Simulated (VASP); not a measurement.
Crystal: Cd2Te.

```xyz
6
Lattice="2.5977 1.4998 7.4240 -2.5977 1.4998 7.4240 0.0000 -2.9995 7.4240" Properties=species:S:1:pos:R:3 pbc="T T T"
Cd    0.9257    1.6033   11.1360
Cd    0.9257   -1.6033   11.1360
Cd   -1.8513    0.0000   11.1360
Cd    0.0000    0.0000    0.0000
Te    0.0000    0.0000    8.7384
Te    0.0000    0.0000   13.5336
```

The cell was generated, and may not be a known phase.

```yaml
Program: VASP 6.6.1
Task: relaxation of cell and atoms
Functional: PBE
Potentials_or_basis: VASP PAW PBE potentials, release 64 (Cd, Te)
Cutoff: 500 eV
k_mesh: 6 × 6 × 6
Occupations: gaussian, width 0.1 eV
Spin: no spin polarisation
```

At the start: pressure 0.6 GPa; volume 28.92 Å³/atom.

Q: Where does the relaxation end?

A: Over 7 steps the energy falls by 3.6 meV/atom and the volume is 29.27 Å³/atom (+1.2 %); space group R32 (No. 155, to 0.1 Å) before and after.

Step by step:
| step | energy change (eV) | largest force (eV/Å) | pressure (GPa) | volume (Å³) |
| --- | --- | --- | --- | --- |
| 1 | 0.0000 | 0.2372 | 0.60 | 173.54 |
| 2 | -0.0150 | 0.0673 | -0.10 | 176.25 |
| 3 | -0.0157 | 0.0204 | -0.31 | 177.10 |
| 4 | -0.0194 | 0.0464 | -0.11 | 176.22 |
| 5 | -0.0200 | 0.0610 | 0.01 | 175.74 |
| 6 | -0.0207 | 0.0451 | 0.03 | 175.71 |
| 7 | -0.0215 | 0.0084 | 0.09 | 175.63 |

Final structure:
```yaml
crystal:
  lattice:
    - [2.58192, 1.49067, 7.60532]
    - [-2.58192, 1.49067, 7.60532]
    - [0.00000, -2.98134, 7.60532]
  atoms:
    - { symbol: Cd, position: [0.85495, 0.50000, 0.14505] }
    - { symbol: Cd, position: [0.50000, 0.14505, 0.85495] }
    - { symbol: Cd, position: [0.14505, 0.85495, 0.50000] }
    - { symbol: Cd, position: [0.00000, 0.00000, 0.00000] }
    - { symbol: Te, position: [0.39161, 0.39161, 0.39161] }
    - { symbol: Te, position: [0.60839, 0.60839, 0.60839] }
```

Time and hardware: the PBE cell relaxation behind this (6 atoms in its input) needed 39 min (wall time) on one MPI rank of virtual AMD Turin. The command was `mpirun -np 1 vasp_std > vasp.out`. The host was shared with other jobs.
